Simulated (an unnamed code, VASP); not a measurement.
**SiC in VASP and in the unnamed code**

```xyz
8
Lattice="3.0969 0.0000 0.0000 0.0000 4.3797 0.0000 0.0000 0.0000 23.7156" Properties=species:S:1:pos:R:3 pbc="T T T"
Si    0.0000    0.6562    6.4766
Si    1.5485    2.6228    7.6925
Si    0.0000    0.4398    9.3475
Si    1.5485    2.5964   10.8136
C     1.5485    1.5016    6.2121
C     3.0969    3.6952    7.7709
C     1.5485    1.5261    9.2850
C     0.0000    3.7656   10.9081
```

Alike in both runs: task single point; functional PBE; k mesh 12 × 8 × 1; occupations gaussian, width 0.05 eV; no spin polarisation.

```csv
,VASP,unnamed code
version,VASP 6.6.1,unnamed code
potentials or method,"VASP PAW PBE potentials, release 64 (Si, C)","scalar-relativistic, plane waves, PAW"
plane-wave cutoff (eV),520,420
valence electrons in the cell,32,32
```

The unnamed code gave:

```
gap on the k mesh at the Fermi level (eV) : 0.34
least direct gap on the mesh (eV)         : 0.59
rms of the force components (eV/Å)        : 0.997
```

Which values does VASP return?

gap on the k mesh at the Fermi level (eV): 0.33; least direct gap on the mesh (eV): 0.59; rms of the force components (eV/Å): 0.994.

The functional is the same, so the differences come from potentials, cutoffs and numerics. The unnamed code's warnings: xc potential rough in thin density.

Run times:

|  | VASP | unnamed code |
| --- | --- | --- |
| wall time | not given | 8.6 s |
| run on | 1 core | 4 threads |
| processor | virtual AMD Turin | Intel Xeon Platinum 8488C (Sapphire Rapids) |
| launch command | `mpirun -np 1 vasp_std > vasp.out` | `dft run input.yaml --threads 4 --pin off --max-ram 10240MiB --backend cpu --events-out ev --progress --plain --runs-dir out` |

Each time is that of a single run on a shared host, so it is rough. A time includes anything else that the run computed. The unnamed code was a development build. These times show the scale of the cost.
